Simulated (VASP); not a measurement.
# AgBr (Fm-3m) in VASP: further runs, part 2 of 2

VASP 6.6.1.

**3. Relaxation of cell and atoms, r2SCAN, target pressure 10 GPa, at which the enthalpy is minimised**

Input file POSCAR:

```
AgBr
1.0
    2.8925452821      2.8925452821      0.0000000000
   -2.8925452821      2.8925452821      0.0000000000
    0.0000000000      2.8925452821      2.8925452821
Ag Br
1 1
Direct
    0.0000000000      0.0000000000      0.0000000000
    0.5000000000      0.5000000000      0.0000000000
```

Input file INCAR.step1:

```
SYSTEM = AgBr
ALGO = Normal ; EDIFF = 1E-5
EDIFFG = -0.005 ; ENCUT = 550
GGA = PE ; GGA_COMPAT = .False.
IBRION = 2 ; ISIF = 3
ISMEAR = 0 ; LASPH = .True.
LCHARG = .False. ; LREAL = .False.
LWAVE = .True. ; NELM = 120
NELMIN = 4 ; NSW = 100
PREC = Accurate ; SIGMA = 0.01
```

Input file INCAR.step2:

```
SYSTEM = AgBr
ALGO = Normal ; EDIFF = 1E-7
EDIFFG = -0.002 ; ENCUT = 550
GGA_COMPAT = .False. ; IBRION = 2
ISIF = 3 ; ISMEAR = 0
ISTART = 1 ; LASPH = .True.
LCHARG = .False. ; LMIXTAU = .True.
LREAL = .False. ; LWAVE = .False.
METAGGA = R2SCAN ; NELM = 120
NELMIN = 4 ; NSW = 100
PREC = Accurate ; PSTRESS = 100.0
SIGMA = 0.01
```

Input file KPOINTS:

```
k-points
0
Gamma
  8 8 8
  0 0 0
```

Potentials or basis: VASP PAW PBE potentials, release 64 (Ag, Br).

Started as:

```bash
cat potpaw_PBE.64/Ag/POTCAR potpaw_PBE.64/Br/POTCAR > POTCAR
cp INCAR.step1 INCAR
mpirun -np 1 vasp_std > vasp.out
cp INCAR.step2 INCAR
mpirun -np 1 vasp_std > vasp.out
```

OUTCAR:

```text
SYSTEM = AgBr
   EDIFF = 1E-7
   EDIFFG = -0.002
   ENCUT = 550
   IBRION = 2
   ISIF = 3
   ISMEAR = 0
   ISTART = 1
   LASPH = .True.
   LREAL = .False.
   METAGGA = R2SCAN
   NELM = 120
   NELMIN = 4
   NSW = 100
   PREC = Accurate
   PSTRESS = 100.0

 ion  position               nearest neighbor table
   1  0.000  0.000  0.000-   2 2.89   2 2.89   2 2.89   2 2.89   2 2.89   2 2.89
   2  0.500  0.500  0.000-   1 2.89   1 2.89   1 2.89   1 2.89   1 2.89   1 2.89

  LATTYP: Found a face centered cubic cell.
 ALAT       =     5.7850905642

  Lattice vectors:

 A1 = (   0.0000000000,   2.8925452821,   2.8925452821)
 A2 = (   2.8925452821,   0.0000000000,   2.8925452821)
 A3 = (   2.8925452821,   2.8925452821,   0.0000000000)

Analysis of symmetry for initial positions (statically):
=====================================================================
 Subroutine PRICEL returns:
 Original cell was already a primitive cell.

 Routine SETGRP: Setting up the symmetry group for a
 face centered cubic supercell.

 Subroutine GETGRP returns: Found 48 space group operations
 (whereof 48 operations were pure point group operations)
 out of a pool of 48 trial point group operations.

The static configuration has the point symmetry O_h .

Analysis of symmetry for dynamics (positions and initial velocities):
=====================================================================
 Subroutine PRICEL returns:
 Original cell was already a primitive cell.
[... 150 lines left out ...]

 Free energy of the ion-electron system (eV)
  ---------------------------------------------------
  ext. energy  EPLUGINS =         0.00000000
  ---------------------------------------------------
  free energy    TOTEN  =       -35.51435484 eV

  energy without entropy =      -35.51435484  energy(sigma->0) =      -35.51435484

 E-fermi :   3.1116     XC(G=0): -10.2448

 val. band max:        3.0339763454   @ k =   0.5000   0.0000   0.0000
 cond. band min:       4.2798200444   @ k =   0.0000   0.0000   0.0000
 fundamental gap:      1.2458436990
 Fermi energy:         3.1116410142

 k-point     1 :       0.0000    0.0000    0.0000
  band No.  band energies     occupation
      1     -12.4200      2.00000
      2       0.3535      2.00000
      3       0.3535      2.00000
      4       0.3535      2.00000
      5       0.3610      2.00000
      6       0.3610      2.00000
      7       1.0904      2.00000
      8       1.0904      2.00000
      9       1.0904      2.00000
     10       4.2798      0.00000
     11      13.4563      0.00000
     12      13.4563      0.00000
     13      13.4563      0.00000
[... 557 lines left out ...]
--------------------------------------- Ionic step        6  -------------------------------------------

 number of electron      17.9999999 magnetization

 Free energy of the ion-electron system (eV)
  ---------------------------------------------------
  ext. energy  EPLUGINS =         0.00000000
  ---------------------------------------------------
  free energy    TOTEN  =       -35.33655464 eV

  energy without entropy =      -35.33655464  energy(sigma->0) =      -35.33655464

 E-fermi :   5.0730     XC(G=0): -11.0697

 val. band max:        5.0058707515   @ k =   0.5000   0.0000   0.0000
 cond. band min:       6.3019338567   @ k =   0.0000   0.0000   0.0000
 fundamental gap:      1.2960631053
 Fermi energy:         5.0729930793

 k-point     1 :       0.0000    0.0000    0.0000
  band No.  band energies     occupation
      1     -11.5365      2.00000
      2       1.5926      2.00000
      3       1.5926      2.00000
      4       1.5926      2.00000
      5       1.5982      2.00000
      6       1.5982      2.00000
      7       2.4651      2.00000
      8       2.4651      2.00000
      9       2.4651      2.00000
     10       6.3019      0.00000
     11      15.3817      0.00000
     12      15.3817      0.00000
     13      15.3817      0.00000
[... 401 lines left out ...]
  energy  without entropy=      -35.3365546407  energy(sigma->0) =      -35.33655464

  enthalpy is  TOTEN    =       -32.7342768407 eV   P V=        2.6022778000

 reached required accuracy - stopping structural energy minimisation
```

OSZICAR.step1:

```text
N       E                     dE             d eps       ncg     rms          rms(c)
DAV:   1     0.104096529686E+03    0.10410E+03   -0.88562E+03   770   0.128E+03
DAV:   2    -0.742928421426E+00   -0.10484E+03   -0.98074E+02   894   0.250E+02
DAV:   3    -0.508494244456E+01   -0.43420E+01   -0.43254E+01   864   0.531E+01
DAV:   4    -0.511346700078E+01   -0.28525E-01   -0.28521E-01   844   0.482E+00
[... 24 lines left out ...]
       N       E                     dE             d eps       ncg     rms          rms(c)
DAV:   1    -0.499991675478E+01   -0.28816E-03   -0.52118E-03   754   0.820E-01    0.114E-01
DAV:   2    -0.499964300697E+01    0.27375E-03   -0.79438E-04   754   0.378E-01    0.359E-02
DAV:   3    -0.499962475353E+01    0.18253E-04   -0.59364E-05   759   0.636E-02    0.254E-02
DAV:   4    -0.499962466741E+01    0.86116E-07   -0.36521E-06   382   0.222E-02
   4 F= -.49996247E+01 E0= -.49996247E+01  d E =-.462167E-02
```

It took 6.3 min on 1 thread of Intel Xeon Platinum 8375C at 2.90GHz (Ice Lake), shared host; peak memory 0.21 GiB.

Results:

| Property | Result |
| --- | --- |
| Free energy | -35.3366 eV |
| Relaxed volume | 20.85 Å³/atom |
| Relaxed cell | a = 3.892 Å, b = 3.892 Å, c = 3.892 Å, α = 60.00°, β = 60.00°, γ = 90.00° |
| Space group after relaxing (to 0.1 Å) | Fm-3m (No. 225) |
| Energy change on relaxing (the run minimises the enthalpy) | +88.9 meV/atom |
| Ionic steps | 6 |
| Pressure after relaxing | 10.0 GPa |
| Band gap on the k mesh | 1.30 eV (least direct gap 3.84 eV) |

The path:
```
step  energy change (eV)  largest force (eV/Å)  pressure (GPa)  volume (Å³)
   1              0.0000                0.0000           -0.06        48.40
   2              0.4577                0.0000           18.91        38.52
   3              0.1755                0.0000            9.93        41.73
   4              0.1835                0.0000           10.21        41.60
   5              0.1739                0.0000            9.87        41.76
   6              0.1778                0.0000           10.01        41.69
```

Final structure:
```xyz
2
Lattice="2.7522 2.7522 0.0000 -2.7522 2.7522 0.0000 0.0000 2.7522 2.7522" Properties=species:S:1:pos:R:3 pbc="T T T"
Ag    0.0000    0.0000    0.0000
Br    0.0000    2.7522    0.0000
```

Caveat: the cell is relaxed towards a set pressure, so the run minimises the enthalpy, not the energy; the PAW data sets were made with another functional, which shifts forces and pressure a little. A k mesh can miss the band edges.
